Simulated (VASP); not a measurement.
# SiO2 (P2) in VASP: single point with PBEsol

Aim: the single point of SiO2 with PBEsol.

All numbers are computed with VASP 6.6.1; they aren't measurements. Logs are shortened: lines on timing, memory, paths and dates and some standing lists are left out, and cuts for length are marked.

## Step 1: The cell of the first run

Symmetry: P2, No. 3, monoclinic system. Conventional cell: a = 5.080 Å, b = 5.559 Å, c = 5.080 Å, α = 90.00°, β = 120.00°, γ = 90.00°. Within 2.1 Å of Si (site symmetry 2) lie 4 O at 1.61 to 1.66 Å. Si (site symmetry 2) has 4 O at 1.61 to 1.62 Å within 2.1 Å. Si (site symmetry 2) has 4 O at 1.62 to 1.66 Å within 2.2 Å. O (site symmetry 1) has 2 Si at 1.61 Å within 2.1 Å. Within 2.2 Å of O (site symmetry 1) lie 2 Si at 1.62 Å. Within 2.2 Å of O (site symmetry 1) lie 2 Si at 1.66 Å.

## Step 2: Single point, PBEsol (atoms displaced along a vibrational mode)

File INCAR:

```
SYSTEM = SiO2
PREC = Accurate
ENCUT = 600
EDIFF = 1E-6
ISMEAR = 0
SIGMA = 0.05
LREAL = .False.
LASPH = .True.
NELM = 120
ALGO = Normal
ISIF = 2
LWAVE = .False.
LCHARG = .False.
GGA = PS
NBANDS = 34
GGA_COMPAT = .False.
```

File KPOINTS:

```
Automatic mesh
0
Gamma
  6 6 4
  0 0 0
```

File POSCAR:

```
SiO2
1.0
    5.0797170108      0.0000000000      0.0000000000
   -2.5398585054      4.3991639754      0.0000000000
    0.0000000000      0.0000000000      5.5590141059
Si O
3 6
Direct
    0.5000000000      0.0000000000      0.0032791352
    0.5000000000      0.5000000000      0.3328042611
    0.0000000000      0.5000000000      0.6639166036
    0.4337879729      0.1927843386      0.1988011933
    0.1843270491      0.4261500860      0.4616832572
    0.8114137800      0.1978629122      0.8395155495
    0.5662120271      0.8072156614      0.1988011933
    0.8156729509      0.5738499140      0.4616832572
    0.1885862200      0.8021370878      0.8395155495
```

Potentials or basis: VASP PAW PBE potentials, release 64 (Si, O).

Run with:

```console
cat potpaw_PBE.64/Si/POTCAR potpaw_PBE.64/O/POTCAR > POTCAR
mpirun -np 1 vasp_std > vasp.out
```

OUTCAR:

```text
SYSTEM = SiO2
   PREC = Accurate
   ENCUT = 600
   EDIFF = 1E-6
   ISMEAR = 0
   LREAL = .False.
   LASPH = .True.
   NELM = 120
   ISIF = 2
   GGA = PS

 ion  position               nearest neighbor table
   1  0.500  0.000  0.003-   4 1.61   7 1.61   6 1.66   9 1.66   2 3.13   2 3.13
   2  0.500  0.500  0.333-   4 1.61   7 1.61   5 1.62   8 1.62   1 3.13   1 3.13   3 3.14   3 3.14

   3  0.000  0.500  0.664-   5 1.62   8 1.62   6 1.66   9 1.66   2 3.14   2 3.14
   4  0.434  0.193  0.199-   2 1.61   1 1.61
   5  0.184  0.426  0.462-   2 1.62   3 1.62
   6  0.811  0.198  0.840-   1 1.66   3 1.66
   7  0.566  0.807  0.199-   2 1.61   1 1.61
   8  0.816  0.574  0.462-   2 1.62   3 1.62
   9  0.189  0.802  0.840-   1 1.66   3 1.66

  LATTYP: Found a hexagonal cell.
 ALAT       =     5.0797170108
 C/A-ratio  =     1.0943550781

  Lattice vectors:

 A1 = (   5.0797170108,   0.0000000000,   0.0000000000)
 A2 = (  -2.5398585054,   4.3991639754,   0.0000000000)
 A3 = (   0.0000000000,   0.0000000000,   5.5590141059)

Analysis of symmetry for initial positions (statically):
=====================================================================
 Subroutine PRICEL returns:
 Original cell was already a primitive cell.

 Routine SETGRP: Setting up the symmetry group for a
 hexagonal supercell.

 Subroutine GETGRP returns: Found  2 space group operations
 (whereof  2 operations were pure point group operations)
 out of a pool of 24 trial point group operations.

The static configuration has the point symmetry C_2 .

Analysis of symmetry for dynamics (positions and initial velocities):
=====================================================================
 Subroutine PRICEL returns:
 Original cell was already a primitive cell.

 Routine SETGRP: Setting up the symmetry group for a
 hexagonal supercell.

 Subroutine GETGRP returns: Found  2 space group operations
 (whereof  2 operations were pure point group operations)
 out of a pool of 24 trial point group operations.

The dynamic configuration has the point symmetry C_2 .

 Subroutine INISYM returns: Found  2 space group operations
[... 104 lines left out ...]
   ICHARG =      2    charge: 1-file 2-atom 10-const
   ISPIN  =      1    spin polarized calculation?
   LNONCOLLINEAR =      F non collinear calculations
   LSORBIT =      F    spin-orbit coupling
   LASPH  =      T    aspherical Exc in radial PAW
   ENCUT  =  600.0 eV  44.10 Ry    6.64 a.u.  10.15 10.15 11.10*2*pi/ulx,y,z
   NELM   =    120;   NELMIN=  2; NELMDL= -5     # of ELM steps
   EDIFF  = 0.1E-05   stopping-criterion for ELM
   LREAL  =      F    real-space projection
[... 7 lines left out ...]
   TEBEG  =    0.0;   TEEND  =   0.0 temperature during run
   PSTRESS=    0.0 pullay stress
   NELECT =      48.0000    total number of electrons
   NUPDOWN=      -1.0000    fix difference up-down
   EMIN   =  10.00;   EMAX   =-10.00  energy-range for DOS
   EFERMI =   0.00;   METHOD = LEGACY
   ISMEAR =     0;   SIGMA  =   0.05  broadening in eV -4-tet -1-fermi 0-gaus
   EFERMI_NEDOS =   21; number of points for ismear=-14 and -15
   IALGO  =     38    algorithm
   IMIX   =      4    mixing-type and parameters
     AMIX     =   0.40;   BMIX     =  1.00
     AMIX_MAG =   1.60;   BMIX_MAG =  1.00
  volume/ion in A,a.u.               =      13.80        93.15
  Fermi-wavevector in a.u.,A,eV,Ry     =   1.192393  2.253296 19.344779  1.421801
  Thomas-Fermi vector in A             =   2.328432
   LORBIT       =      0    0 simple, 1 ext, 2 COOP (PROOUT), +10 PAW based schemes
   GGA     = PS    functional components
   LHFCALC =     F    Hartree Fock is set to
   AEXX    =    0.0000 exact exchange contribution
   IVDW    =     0    specifies the selected vdW correction
   LEPSILON=     F    determine dielectric tensor
   LRPA    =     F    only Hartree local field effects (RPA)
 non-spin polarized calculation
 Gauss-broadening in eV      SIGMA  =   0.05
  energy-cutoff  :      600.00
  volume of cell :      124.22
 maximum number of plane-waves:      4194
 NGX is ok and might be reduce to    42
   NGX = 21   NGY = 21   NGZ = 23

 number of electron      48.0000006 magnetization

 Free energy of the ion-electron system (eV)
  ---------------------------------------------------
  ext. energy  EPLUGINS =         0.00000000
  ---------------------------------------------------
  free energy    TOTEN  =       -72.79339089 eV

  energy without entropy =      -72.79339089  energy(sigma->0) =      -72.79339089

 E-fermi :   0.9839     XC(G=0):  -8.8986

 val. band max:        0.7235609017   @ k =   0.0000   0.0000   0.5000
 cond. band min:       5.3661150835   @ k =   0.0000   0.0000   0.0000
 fundamental gap:      4.6425541818
 Fermi energy:         0.9838559906

 k-point     1 :       0.0000    0.0000    0.0000
  band No.  band energies     occupation
      1     -18.8285      2.00000
      2     -17.4763      2.00000
      3     -17.2366      2.00000
      4     -16.8341      2.00000
      5     -16.7064      2.00000
      6     -16.4246      2.00000
[... 877 lines left out ...]
     33      11.6401      0.00000
     34      12.1785      0.00000

 [... further k-points ...]

------------------------ aborting loop because EDIFF is reached ----------------------------------------

  FORCE on cell =-STRESS in cart. coord.  units (eV):
  Direction    XX          YY          ZZ          XY          YZ          ZX
  --------------------------------------------------------------------------------------
  -------------------------------------------------------------------------------------
  Total        1.0082315     -0.3551479     -2.2548296     -2.7331362      0.0000000      0.0000000
  in kB       13.0035944     -4.5804947    -29.0815038    -35.2504288      0.0000000      0.0000000
  external PRESSURE =      -6.8861347 kB  Pullay stress =       0.0000000 kB

 VOLUME and BASIS-vectors are now :
 -----------------------------------------------------------------------------
  energy-cutoff  :      600.00
  volume of cell :      124.22
      direct lattice vectors                 reciprocal lattice vectors
     5.079717011  0.000000000  0.000000000     0.196861360  0.113657959  0.000000000
    -2.539858505  4.399163975  0.000000000     0.000000000  0.227315919  0.000000000
     0.000000000  0.000000000  5.559014106     0.000000000  0.000000000  0.179888013

 POSITION                                       TOTAL-FORCE (eV/Angst)
 -----------------------------------------------------------------------------------
      2.53986      0.00000      0.01823         0.000000      0.000000      0.115825
      1.26993      2.19958      1.85006         0.000000      0.000000      0.111443
     -1.26993      2.19958      3.69072         0.000000      0.000000     -0.299093
      1.71388      0.84809      1.10514        -1.260558      0.586230     -1.424815
     -0.14603      1.87470      2.56650         1.387828     -0.596593      1.759239
      3.61921      0.87043      4.66688        -1.029860      0.376789     -0.298511
      0.82598      3.55107      1.10514         1.260558     -0.586230     -1.424815
      2.68589      2.52446      2.56650        -1.387828      0.596593      1.759239
     -1.07935      3.52873      4.66688         1.029860     -0.376789     -0.298511
 -----------------------------------------------------------------------------------
    total drift:                               -0.000000      0.000000     -0.000088

  FREE ENERGIE OF THE ION-ELECTRON SYSTEM (eV)
  ---------------------------------------------------
  free  energy   TOTEN  =       -72.7933908860 eV

  energy  without entropy=      -72.7933908860  energy(sigma->0) =      -72.79339089
```

stdout:

```text
POSCAR found type information on POSCAR SiO
 POSCAR found :  2 types and       9 ions
 scaLAPACK will be used
 -----------------------------------------------------------------------------
|                                                                             |
|                                                                             |
|     You enforced a specific xc type in the INCAR file but a different       |
|     I HOPE YOU KNOW WHAT YOU ARE DOING!                                     |
|                                                                             |
 -----------------------------------------------------------------------------

 LDA part: xc-table for (Slater+PW92), standard interpolation
 POSCAR, INCAR and KPOINTS ok, starting setup
 FFT: planning ... GRIDC
 FFT: planning ... GRID_SOFT
 FFT: planning ... GRID
 WAVECAR not read
 entering main loop
```

Run time: 8 min. Hardware: 1 thread of Oxide Virtual Turin-like, shared host; peak memory 0.38 GiB.

What came out:

| Property | Result |
| --- | --- |
| Free energy | -72.7934 eV |
| Pressure | -0.7 GPa |
| Largest force | 2.319 eV/Å |
| Band gap on the k mesh | 4.64 eV (least direct gap 4.78 eV) |

Forces on the atoms (eV/Å):
```
Si   0.000  0.000  0.116
Si   0.000  0.000  0.111
Si   0.000  0.000 -0.299
O   -1.261  0.586 -1.425
O    1.388 -0.597  1.759
O   -1.030  0.377 -0.299
O    1.261 -0.586 -1.425
O   -1.388  0.597  1.759
O    1.030 -0.377 -0.299
```

Stress tensor (GPa, compression positive):
```
 1.30 -3.53  0.00
-3.53 -0.46  0.00
 0.00  0.00 -2.91
```

Caveat: the cell differs from its parent crystal (atoms displaced along a vibrational mode); the PAW data sets were made with another functional, which shifts forces and pressure a little.
